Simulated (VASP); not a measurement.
A run of VASP 6.6.1 is set up as follows.

The input INCAR:

```
SYSTEM = C
PREC     = Accurate       ! precision mode
ENCUT    = 600            ! plane-wave cutoff, eV
EDIFF    = 1E-7           ! SCF threshold, eV
ISMEAR   = 0              ! smearing method
SIGMA    = 0.1            ! smearing width, eV
LREAL    = .FALSE.        ! projectors in reciprocal space
LASPH    = .TRUE.         ! aspherical terms in the spheres
NELM     = 120            ! most SCF steps
ALGO     = Normal         ! electronic algorithm
ISIF     = 3              ! what is computed and relaxed
LWAVE    = .FALSE.        ! write WAVECAR
LCHARG   = .FALSE.        ! write CHGCAR
GGA      = PE             ! functional
IBRION   = 2              ! ionic algorithm
NSW      = 100            ! ionic steps
EDIFFG   = -0.01          ! ionic threshold
GGA_COMPAT= .FALSE.      
NELMIN   = 4
```

The input KPOINTS:

```
Automatic mesh
0
G
  32 32 32
  0 0 0
```

Contents of POSCAR:

```
C
1.0
   -1.1893962734      1.1893962734      1.1893962734
    1.1893962734     -1.1893962734      1.1893962734
    1.1893962734      1.1893962734     -1.1893962734
C
1
Direct
    0.0000000000      0.0000000000      0.0000000000
```

Potentials or basis: VASP PAW PBE potentials, release 64 (C).

Launch:

```console
$ cat potpaw_PBE.64/C/POTCAR > POTCAR
$ mpirun -np 1 vasp_std > vasp.out
```

Q: Predict the relaxed volume.

A: 6.67 Å³/atom.

Q: Estimate the band gap on the k mesh.

A: Zero (bands 2 and 3 overlap by 14.13 eV).

Q: What does it give for the space group after relaxing (to 0.1 Å)?

A: Im-3m (No. 229).

Step by step:
| step | energy change (eV) | largest force (eV/Å) | pressure (GPa) | volume (Å³) |
| --- | --- | --- | --- | --- |
| 1 | 0.0000 | 0.0000 | -1.42 | 6.73 |
| 2 | -0.0002 | 0.0000 | 0.17 | 6.67 |

Run time: the PBE cell relaxation behind this needed 18 s on one MPI rank of Intel Xeon (Emerald Rapids). The host was shared with other jobs.
